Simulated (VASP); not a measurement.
HoAuF4: single point with PBE

The system is HoAuF4.

```
Ho Au F
1.0
     0.00000    3.36041    3.36041
     3.36041    0.00000    3.36041
     3.36041    3.36041    0.00000
Ho Au F
1 1 4
Direct
  0.75000 0.75000 0.75000
  0.00000 0.00000 0.00000
  0.37574 0.37574 0.87277
  0.87277 0.37574 0.37574
  0.37574 0.37574 0.37574
  0.37574 0.87277 0.37574
```

The cell was built from a structure type or drawn by symmetry, and may not be a known phase.

* Program: VASP 6.6.1
* Task: single point
* Functional: PBE
* Potentials or basis: VASP PAW PBE potentials, release 64 (Ho_3, Au, F), 4f in core
* Cutoff: 600 eV
* k mesh: 3 × 3 × 3
* Occupations: gaussian, width 0.15 eV
* Spin: no spin polarisation
* Dipole correction: no
* Mended: yes
* Further INCAR settings: ALGO = Normal; EDIFF = 1e-06; NBANDS = 33

| Item | Value |
| --- | --- |
| Pressure | -0.8 GPa |
| Largest force | 0.010 eV/Å |
| Band gap on the k mesh | zero (filled and empty bands touch) |

Forces on the atoms (eV/Å):
```
Ho   0.000  0.000  0.000
Au   0.000  0.000  0.000
F   -0.005 -0.005  0.005
F    0.005 -0.005 -0.005
F    0.005  0.005  0.005
F   -0.005  0.005 -0.005
```

Levels at points of the mesh, in eV from the Fermi level:
```
           k point  band 21  band 22  band 23  band 24  band 25  band 26  band 27  band 28
(0.00, 0.00, 0.00)    -1.21    -1.21    -0.07    -0.07    -0.07     3.86     3.86     3.86
```

Run time: 32 s on 1 thread of Intel(R) Xeon(R) Platinum 8259CL CPU @ 2.50GHz (Skylake/Cascade Lake) (shared host), peak memory 0.24 GiB.

Caveat: the k points lie up to 0.54 Å⁻¹ apart; spin-orbit coupling is left out, which moves the levels of the heavy elements; the 4f electrons are frozen in the core, so they carry no moment and show no levels; the run has no spin polarisation. Spin polarisation is off, so any magnetic state and its effect on volume and gap are missing.
